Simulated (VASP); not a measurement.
# Li2RuN2 (P-1) in VASP: single point with LDA

Aim: the single point of Li2RuN2 with LDA.

All numbers are computed with VASP 6.6.1; they aren't measurements. Logs are shortened: lines on timing, memory, paths and dates and some standing lists are left out, and cuts for length are marked.

### 1 The cell of the first run

The typed cell holds 5 atoms: a = 3.164 Å, b = 3.151 Å, c = 5.212 Å, α = 89.79°, β = 89.43°, γ = 119.57°.

### 2 Single point, LDA

Contents of INCAR:

```
SYSTEM = Li2RuN2
PREC = Accurate
ENCUT = 520
EDIFF = 1E-6
ISMEAR = 1
SIGMA = 0.15
LREAL = .False.
LASPH = .True.
NELM = 100
ALGO = Normal
ISIF = 2
LWAVE = .False.
LCHARG = .False.
GGA = CA
NBANDS = 23
```

Contents of KPOINTS:

```
Automatic mesh
0
Gamma
  13 13 7
  0 0 0
```

Contents of POSCAR:

```
Li2RuN2
1.0
    3.1642327000      0.0158211635      0.0158211635
   -1.5684148204      2.7323953282      0.0057909478
    0.0260572500      0.0260572500      5.2114500000
Li Ru N
2 1 2
Direct
    0.6666666667      0.3333333333      0.3601800000
    0.3333333333      0.6666666667      0.6398200000
    0.0000000000      0.0000000000      0.0000000000
    0.6666666667      0.3333333333      0.7869890000
    0.3333333333      0.6666666667      0.2130110000
```

Potentials or basis: VASP PAW LDA potentials, release 64 (Li_sv, Ru_pv, N).

Run with:

```console
cat potpaw_LDA.64/Li_sv/POTCAR potpaw_LDA.64/Ru_pv/POTCAR potpaw_LDA.64/N/POTCAR > POTCAR
mpirun -np 1 vasp_std > vasp.out
```

OUTCAR:

```text
SYSTEM = Li2RuN2
   PREC = Accurate
   ENCUT = 520
   EDIFF = 1E-6
   ISMEAR = 1
   LREAL = .False.
   LASPH = .True.
   NELM = 100
   ISIF = 2
   GGA = CA

 ion  position               nearest neighbor table
   1  0.667  0.333  0.360-   5 1.98   5 1.98   5 1.99   2 2.33   2 2.33   2 2.36   3 2.61   3 2.61
                             3 2.64
   2  0.333  0.667  0.640-   4 1.98   4 1.98   4 1.99   1 2.33   1 2.33   1 2.36   3 2.61   3 2.61
                             3 2.64
   3  0.000  0.000  0.000-   4 2.13   5 2.13   5 2.13   4 2.13   4 2.15   5 2.15   2 2.61   1 2.61
                             2 2.61   1 2.61   2 2.64   1 2.64
   4  0.667  0.333  0.787-   2 1.98   2 1.98   2 1.99   3 2.13   3 2.13   3 2.15
   5  0.333  0.667  0.213-   1 1.98   1 1.98   1 1.99   3 2.13   3 2.13   3 2.15

  LATTYP: Found a triclinic cell.
 ALAT       =     3.1780175697
 B/A-ratio  =     0.9913558883
 C/A-ratio  =     1.6398840379
 COS(alpha) =     0.0036852528
 COS(beta)  =     0.0136346634
 COS(gamma) =     0.5000188453

  Lattice vectors:

 A1 = (   1.5958178796,   2.7482164917,   0.0216121113)
 A2 = (  -1.5684148204,   2.7323953282,   0.0057909478)
 A3 = (   0.0260572500,   0.0260572500,   5.2114500000)

Analysis of symmetry for initial positions (statically):
=====================================================================
 Subroutine PRICEL returns:
 Original cell was already a primitive cell.

 Routine SETGRP: Setting up the symmetry group for a
 triclinic supercell.

 Subroutine GETGRP returns: Found  2 space group operations
 (whereof  2 operations were pure point group operations)
 out of a pool of  2 trial point group operations.

The static configuration has the point symmetry S_2 .

Analysis of symmetry for dynamics (positions and initial velocities):
=====================================================================
 Subroutine PRICEL returns:
 Original cell was already a primitive cell.

 Routine SETGRP: Setting up the symmetry group for a
 triclinic supercell.

 Subroutine GETGRP returns: Found  2 space group operations
 (whereof  2 operations were pure point group operations)
 out of a pool of  2 trial point group operations.

The dynamic configuration has the point symmetry S_2 .

 Subroutine INISYM returns: Found  2 space group operations
 (whereof  2 operations are pure point group operations),
 and found     1 'primitive' translations

----------------------------------------------------------------------------------------

                                     Primitive cell

  volume of cell :      45.1849

  direct lattice vectors                    reciprocal lattice vectors
     3.164232700  0.015821163  0.015821163     0.315140293  0.180898080 -0.002480192
    -1.568414820  2.732395328  0.005790948    -0.001815626  0.364940918 -0.001815626
     0.026057250  0.026057250  5.211450000    -0.000954700 -0.000954700  0.191894723

  length of vectors
     3.164311805  3.150546431  5.211580285     0.363378138  0.364949951  0.191899473

  position of ions in fractional coordinates (direct lattice)
     0.666666667  0.333333333  0.360180000
     0.333333333  0.666666667  0.639820000
     0.000000000  0.000000000  0.000000000
     0.666666667  0.333333333  0.786989000
     0.333333333  0.666666667  0.213011000

  ion indices of the primitive-cell ions
   primitive index   ion index
                 1           1
                 2           2
                 3           3
                 4           4
                 5           5

----------------------------------------------------------------------------------------

 KPOINTS: Automatic mesh

Automatic generation of k-mesh.
 Grid dimensions read from file:
 generate k-points for:   13   13    7

 Generating k-lattice:

  Cartesian coordinates                     Fractional coordinates (reciprocal lattice)
     0.024241561  0.013915237 -0.000190784     0.076923077  0.000000000  0.000000000
    -0.000139664  0.028072378 -0.000139664    -0.000000000  0.076923077  0.000000000
    -0.000136386 -0.000136386  0.027413532     0.000000000  0.000000000  0.142857143

  Length of vectors
     0.027952164  0.028073073  0.027414210

  Shift w.r.t. Gamma in fractional coordinates (k-lattice)
     0.000000000  0.000000000  0.000000000

 Subroutine IBZKPT returns following result:
 ===========================================

 Found    592 irreducible k-points:

 Following reciprocal coordinates:
            Coordinates               Weight
  0.000000  0.000000  0.000000      1.000000
  0.076923 -0.000000 -0.000000      2.000000
  0.153846 -0.000000 -0.000000      2.000000
  0.230769 -0.000000 -0.000000      2.000000
  0.307692 -0.000000 -0.000000      2.000000
  0.384615 -0.000000 -0.000000      2.000000
[... 16 lines left out ...]
  0.153846  0.153846 -0.000000      2.000000
  0.230769  0.153846 -0.000000      2.000000
 [... further k-points ...]
   k-points           NKPTS =    592   k-points in BZ     NKDIM =    592   number of bands    NBANDS=     23
   number of dos      NEDOS =    301   number of ions     NIONS =      5
   total plane-waves  NPLWV =  23040
   dimension x,y,z NGX =    24 NGY =   24 NGZ =   40
   dimension x,y,z NGXF=    48 NGYF=   48 NGZF=   80
   ions per type =               2   1   2
   NGX,Y,Z   is equivalent  to a cutoff of  12.61, 12.66, 12.76 a.u.
   NGXF,Y,Z  is equivalent  to a cutoff of  25.22, 25.33, 25.52 a.u.
 SYSTEM =  Li2RuN2
   PREC   = accura    normal or accurate (medium, high low for compatibility)
   ISTART =      0    job   : 0-new  1-cont  2-samecut
   ICHARG =      2    charge: 1-file 2-atom 10-const
   ISPIN  =      1    spin polarized calculation?
   LNONCOLLINEAR =      F non collinear calculations
   LSORBIT =      F    spin-orbit coupling
   LASPH  =      T    aspherical Exc in radial PAW
   ENCUT  =  520.0 eV  38.22 Ry    6.18 a.u.   5.88  5.86  9.69*2*pi/ulx,y,z
   NELM   =    100;   NELMIN=  2; NELMDL= -5     # of ELM steps
   EDIFF  = 0.1E-05   stopping-criterion for ELM
   LREAL  =      F    real-space projection
   EDIFFG = 0.1E-04   stopping-criterion for IOM
   NSW    =      0    number of steps for IOM
   IBRION =     -1    ionic relax: 0-MD 1-quasi-New 2-CG
   NFREE  =      0    steps in history (QN), initial steepest desc. (CG)
   ISIF   =      2    stress and relaxation
   ISYM   =      2    0-nonsym 1-usesym 2-fastsym
   POTIM  = 0.5000    time-step for ionic-motion
   TEBEG  =    0.0;   TEEND  =   0.0 temperature during run
   PSTRESS=    0.0 pullay stress
   NELECT =      30.0000    total number of electrons
   NUPDOWN=      -1.0000    fix difference up-down
   EMIN   =  10.00;   EMAX   =-10.00  energy-range for DOS
   EFERMI =   0.00;   METHOD = LEGACY
   ISMEAR =     1;   SIGMA  =   0.15  broadening in eV -4-tet -1-fermi 0-gaus
   EFERMI_NEDOS =   21; number of points for ismear=-14 and -15
   IALGO  =     38    algorithm
   IMIX   =      4    mixing-type and parameters
     AMIX     =   0.40;   BMIX     =  1.00
     AMIX_MAG =   1.60;   BMIX_MAG =  1.00
  volume/ion in A,a.u.               =       9.04        60.98
  Fermi-wavevector in a.u.,A,eV,Ry     =   1.428184  2.698876 27.751920  2.039709
  Thomas-Fermi vector in A             =   2.548273
   LORBIT       =      0    0 simple, 1 ext, 2 COOP (PROOUT), +10 PAW based schemes
   GGA     = CA    functional components
   LHFCALC =     F    Hartree Fock is set to
   AEXX    =    0.0000 exact exchange contribution
   IVDW    =     0    specifies the selected vdW correction
   LEPSILON=     F    determine dielectric tensor
   LRPA    =     F    only Hartree local field effects (RPA)
 non-spin polarized calculation
 Methfessel and Paxton  Order N= 1 SIGMA  =   0.15
  energy-cutoff  :      520.00
  volume of cell :       45.18
 maximum number of plane-waves:      1232
   NGX = 11   NGY = 11   NGZ = 19

 number of electron      30.0000009 magnetization

 Free energy of the ion-electron system (eV)
  ---------------------------------------------------
  ext. energy  EPLUGINS =         0.00000000
  ---------------------------------------------------
  free energy    TOTEN  =       -34.10158986 eV

  energy without entropy =      -34.10203085  energy(sigma->0) =      -34.10173685

 E-fermi :   6.9244     XC(G=0): -11.9230

 val. band max:        6.9238292632   @ k =   0.1538   0.1538   0.1429
 cond. band min:       6.9274452737   @ k =   0.0769  -0.4615   0.2857
 fundamental gap:      0.0036160105
 Fermi energy:         6.9244009859

 k-point     1 :       0.0000    0.0000    0.0000
  band No.  band energies     occupation
      1     -37.3070      2.00000
      2     -37.1606      2.00000
      3     -36.1906      2.00000
      4     -36.0677      2.00000
      5     -36.0524      2.00000
      6      -8.3800      2.00000
[... 15 lines left out ...]
     22      16.6654      0.00000
     23      17.8142      0.00000

 k-point     2 :       0.0769   -0.0000   -0.0000
  band No.  band energies     occupation
      1     -37.3045      2.00000
      2     -37.1609      2.00000
      3     -36.1902      2.00000
      4     -36.0708      2.00000
      5     -36.0615      2.00000
      6      -8.3074      2.00000
[... 15 lines left out ...]
     22      16.6654      0.00000
     23      17.8244      0.00000

 k-point     3 :       0.1538   -0.0000   -0.0000
  band No.  band energies     occupation
      1     -37.2972      2.00000
      2     -37.1620      2.00000
      3     -36.1891      2.00000
      4     -36.0908      2.00000
      5     -36.0749      2.00000
      6      -8.1017      2.00000
[... 15 lines left out ...]
     22      16.6655      0.00000
     23      17.7388      0.00000
[... 495 lines left out ...]
 k-point    23 :       0.1538    0.1538   -0.0000
  band No.  band energies     occupation
      1     -37.2791      2.00000
      2     -37.1671      2.00000
      3     -36.1865      2.00000
      4     -36.1414      2.00000
      5     -36.0952      2.00000
      6      -7.6441      2.00000
[... 15 lines left out ...]
     22      16.6662      0.00000
     23      17.3219      0.00000

 k-point    24 :       0.2308    0.1538   -0.0000
  band No.  band energies     occupation
      1     -37.2659      2.00000
      2     -37.1724      2.00000
      3     -36.1883      2.00000
      4     -36.1659      2.00000
      5     -36.1108      2.00000
      6      -7.3458      2.00000
[... 15 lines left out ...]
     22      16.8076      0.00000
     23      16.9995      0.00000

 [... further k-points ...]

------------------------ aborting loop because EDIFF is reached ----------------------------------------

  FORCE on cell =-STRESS in cart. coord.  units (eV):
  Direction    XX          YY          ZZ          XY          YZ          ZX
  --------------------------------------------------------------------------------------
  -------------------------------------------------------------------------------------
  Total       -4.0762472     -4.1849888     -3.4085350     -0.0616323     -0.2825029     -0.2294306
  in kB     -144.5364958   -148.3922821   -120.8606045     -2.1853717    -10.0170515     -8.1352032
  external PRESSURE =    -137.9297942 kB  Pullay stress =       0.0000000 kB

 VOLUME and BASIS-vectors are now :
 -----------------------------------------------------------------------------
  energy-cutoff  :      520.00
  volume of cell :       45.18
      direct lattice vectors                 reciprocal lattice vectors
     3.164232700  0.015821163  0.015821163     0.315140293  0.180898080 -0.002480192
    -1.568414820  2.732395328  0.005790948    -0.001815626  0.364940918 -0.001815626
     0.026057250  0.026057250  5.211450000    -0.000954700 -0.000954700  0.191894723

 POSITION                                       TOTAL-FORCE (eV/Angst)
 -----------------------------------------------------------------------------------
      1.59607      0.93073      1.88954         0.012838     -0.009628     -0.171382
      0.02581      1.84354      3.34352        -0.012838      0.009628      0.171382
      0.00000      0.00000      0.00000         0.000000      0.000000      0.000000
      1.60719      0.94185      4.11383        -0.001487      0.012804      0.613321
      0.01468      1.83242      1.11923         0.001487     -0.012804     -0.613321
 -----------------------------------------------------------------------------------
    total drift:                                0.000000      0.000000     -0.000000

  FREE ENERGIE OF THE ION-ELECTRON SYSTEM (eV)
  ---------------------------------------------------
  free  energy   TOTEN  =       -34.1015898562 eV

  energy  without entropy=      -34.1020308513  energy(sigma->0) =      -34.10173685
```

Wall time 5.8 min (1 thread of Intel Xeon 8481C, shared host); peak memory 0.6 GiB.

What came out:

| Item | Value |
| --- | --- |
| Free energy | -34.1016 eV |
| Largest force | 0.613 eV/Å |
| Band gap on the k mesh | zero (bands 15 and 16 overlap by 0.51 eV) |

Forces on the atoms (eV/Å):
```
Li   0.013 -0.010 -0.171
Li  -0.013  0.010  0.171
Ru   0.000  0.000  0.000
N   -0.001  0.013  0.613
N    0.001 -0.013 -0.613
```

Levels at points of the mesh, in eV from the Fermi level:
| k point | band 13 | band 14 | band 15 | band 16 | band 17 | band 18 |
| --- | --- | --- | --- | --- | --- | --- |
| (0.00, 0.00, 0.00) | -1.34 | -1.25 | -1.24 | -0.36 | 3.10 | 3.17 |

Caveat: the cutoff is under 1.25 times the usual one of these potentials, so pressure, stress and relaxed cells hold a basis-set (Pulay) error.
